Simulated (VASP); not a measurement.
Set up this calculation in VASP 6.6.1, as the native input.

| Property | Result |
| --- | --- |
| Task | single point |
| Functional | revPBE |
| Potentials or basis | VASP PAW PBE potentials, release 64 (Ni) |
| Cutoff | 520 eV |
| k mesh | 16 × 16 × 9 |
| Occupations | fermi-dirac, width 0.1 eV |
| Spin | no spin polarisation |
| Dipole correction | no |
| Further INCAR settings | ALGO = Normal; EDIFF = 1e-06; NBANDS = 17 |

The structure of Ni lies in POSCAR:

```
Ni
1.0
    2.4998113983      0.0000000000      0.0000000000
   -1.2499056991      2.1649001756      0.0000000000
    0.0000000000      0.0000000000      4.1095711363
Ni
2
Direct
    0.3333333333      0.6666666667      0.2500000000
    0.6666666667      0.3333333333      0.7500000000
```

The input as run:

INCAR

```
SYSTEM = Ni
PREC = Accurate
ENCUT = 520
EDIFF = 1E-6
ISMEAR = -1
SIGMA = 0.1
LREAL = .False.
LASPH = .True.
NELM = 100
ALGO = Normal
ISIF = 2
LWAVE = .False.
LCHARG = .False.
GGA = RE
NBANDS = 17
```

KPOINTS

```
regular mesh
0
Gamma
  16 16 9
  0 0 0
```

Potentials or basis: VASP PAW PBE potentials, release 64 (Ni).

Launch:

```console
$ cat potpaw_PBE.64/Ni/POTCAR > POTCAR
$ mpirun -np 1 vasp_std > vasp.out
```

It gave:

| Property | Result |
| --- | --- |
| Pressure | 0.3 GPa |
| Band gap on the k mesh | zero (band 10 reaches 9.11 eV, above the bottom of band 11 at 8.64 eV) |

Caveat: the PAW data sets were made with another functional, which shifts forces and pressure a little; the run has no spin polarisation.

It took 32 s on 1 thread of AMD EPYC 9R45 (Zen 5), with other jobs on the host, peak memory 0.13 GiB.
